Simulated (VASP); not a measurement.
Input of a VASP 6.6.1 run:

INCAR

```
SYSTEM = LiF
ALGO = Normal
EDIFF = 1E-6
EDIFFG = -0.025
ENCUT = 600
GGA = PE
IBRION = 2
ISIF = 3
ISMEAR = 0
LASPH = .True.
LCHARG = .False.
LREAL = .False.
LWAVE = .False.
NELM = 60
NSW = 80
PREC = Accurate
SIGMA = 0.1
```

KPOINTS

```
k-points
0
Gamma
  6 6 1
  0 0 0
```

The input POSCAR:

```
LiF
1.0
   -2.9598594212     -0.0498380801     -0.0329251721
    1.4367060218     -2.5317221690      0.0388368123
    0.1637515889     -0.1283054105     14.5210309786
Li F
6 6
Direct
    0.4677326131      0.4700226142      0.1691850099
    0.5063780958      0.5001758585      0.6650738292
   -0.0491381737      0.4657885216      0.3276891278
    0.0404980571      0.5240378886      0.8311451001
    0.5124674063      1.0275288391      0.0004567654
    0.5343163334      1.0058563003      0.5017506155
    0.0056724541      0.5194689711      0.0848955705
    0.0124100166      0.5234733854      0.5818856483
    0.4930112374      0.4586418228      0.4165241371
    0.4882695890      0.5023746034      0.9193800679
    0.0099737010      0.0145439338      0.2528109274
   -0.0215913302     -0.0119127389      0.7492032010
```

Potentials or basis: VASP PAW PBE potentials, release 64 (Li_sv, F).

The run is started by

```console
$ cat potpaw_PBE.64/Li_sv/POTCAR potpaw_PBE.64/F/POTCAR > POTCAR
$ mpirun -np 1 vasp_std > vasp.out
```

Question: Predict the band gap on the k mesh.

Answer: 8.93 eV.

Question: Predict the relaxed volume.

Answer: 8.31 Å³/atom.

Question: What does it give for the relaxed cell?

Answer: a = 2.863 Å, b = 2.862 Å, c = 14.044 Å, α = 89.96°, β = 89.96°, γ = 119.97°.

Question: Estimate the space group after relaxing (to 0.1 Å).

Answer: Fm-3m (No. 225).

Stress tensor (GPa, compression positive):
```
 0.01 -0.04  0.04
-0.04  0.04  0.06
 0.04  0.06 -0.13
```

Caveat: the k points lie up to 0.45 Å⁻¹ apart in the final cell; the cutoff is under 1.25 times the usual one of these potentials, so pressure, stress and relaxed cells hold a basis-set (Pulay) error.

Run time: the PBE cell relaxation behind this (12 atoms in its input) took 67 min of wall time on one MPI rank of Intel Xeon Platinum 8259CL (Skylake/Cascade Lake). The host was shared with other jobs.
